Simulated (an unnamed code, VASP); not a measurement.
# One calculation of PtS2, two programs

File INCAR:

```
SYSTEM = PtS2
PREC     = Accurate       ! precision mode
ENCUT    = 520            ! plane-wave cutoff, eV
EDIFF    = 1E-6           ! SCF threshold, eV
ISMEAR   = -1             ! smearing method
SIGMA    = 0.02           ! smearing width, eV
LREAL    = .FALSE.        ! projectors in reciprocal space
LASPH    = .TRUE.         ! aspherical terms in the spheres
NELM     = 60             ! most SCF steps
ALGO     = Normal         ! electronic algorithm
ISIF     = 2              ! what is computed and relaxed
LWAVE    = .FALSE.        ! write WAVECAR
LCHARG   = .FALSE.        ! write CHGCAR
LDIPOL   = .TRUE.       
IDIPOL   = 3            
DIPOL    = 0.5 0.5 0.303
GGA      = PE             ! functional
NBANDS   = 18             ! bands
```

Contents of KPOINTS:

```
regular mesh
0
G
  12 12 1
  0 0 0
```

POSCAR

```
PtS2
1.0
    3.6264533073      0.0000000000      0.0000000000
   -1.8132266537      3.0640006729      0.0000000000
    0.0000000000      0.0000000000     29.6849614792
Pt S
1 2
Direct
    0.0000000000      0.0000000000      0.3031838194
    0.3356502501      0.6713005002      0.3441546832
    0.6643497499      0.3286994998      0.2622129556
```

Input for the unnamed code:

```yaml
crystal:
  lattice:
    - [3.6264533073, 0.0, 0.0]
    - [-1.8132266537, 3.0640006729, 0.0]
    - [0.0, 0.0, 29.6849614792]
  atoms:
    - { symbol: Pt, position: [0.0, 0.0, 0.3031838194] }
    - { symbol: S, position: [0.3356502501, 0.6713005002, 0.3441546832] }
    - { symbol: S, position: [0.6643497499, 0.3286994998, 0.2622129556] }
  periodic: [true, true, false]
kpoints:
  mp_grid: { grid: [12, 12, 1] }
  band_path:
    path:
      - [0.0, 0.0, 0.0]
      - [0.5, 0.0, 0.0]
      - [0.3333333333, 0.3333333333, 0.0]
      - [0.2, 0.0, 0.0]
      - [0.151042, 0.171875, 0.0]
      - [0.239583, -0.005208, 0.0]
    npoints: 1
hamiltonian:
  xc: pbe
scf:
  occupations: { method: fermi_dirac, width: 0.02 }
  n_extra_bands: 4
output:
  forces: true
  stress: true
  eigenvalues: true
```

Change from the starting cell: uniaxial_x strain +2.5%.

Alike in both runs: task single point; functional PBE; k mesh 12 × 12 × 1; occupations fermi-dirac, width 0.02 eV; no spin polarisation.

|  | VASP | unnamed code |
| --- | --- | --- |
| version | VASP 6.6.1 | unnamed code |
| potentials or method | VASP PAW PBE potentials, release 64 (Pt, S) | plane waves, PAW |
| plane-wave cutoff (eV) | 520 | 420 |
| valence electrons in the cell | 22 | 30 |

|  | VASP | unnamed code | unnamed code less VASP |
| --- | --- | --- | --- |
| gap on the k mesh at the Fermi level (eV) | 1.72 | 1.72 | -0.006 |
| rms of the force components (eV/Å) | 0.033 | 0.050 | +0.0174 |

Atom by atom the forces differ by 0.018 eV/Å (rms over components). VASP's potentials hold 22 valence electrons a cell and the unnamed code's 30, so a difference there can come from the potentials and not from the codes.

Spin-orbit coupling is off throughout.

Cost of the runs:

|  | unnamed code | VASP |
| --- | --- | --- |
| wall time | 7.4 s | not given |
| run on | 2 threads | 1 core |
| processor | AMD EPYC 7R13 (Zen 3) | Intel Xeon 6975P-C (Granite Rapids) |
| launch command | `dft run input.yaml --threads 2 --pin off --max-ram 20275MiB --backend cpu --events-out ev --progress --plain --runs-dir out` | `mpirun -np 1 vasp_std > vasp.out` |

Each time is that of a single run on a shared host, so it is rough. A run may also have computed things that aren't shown. The unnamed code was a development build.
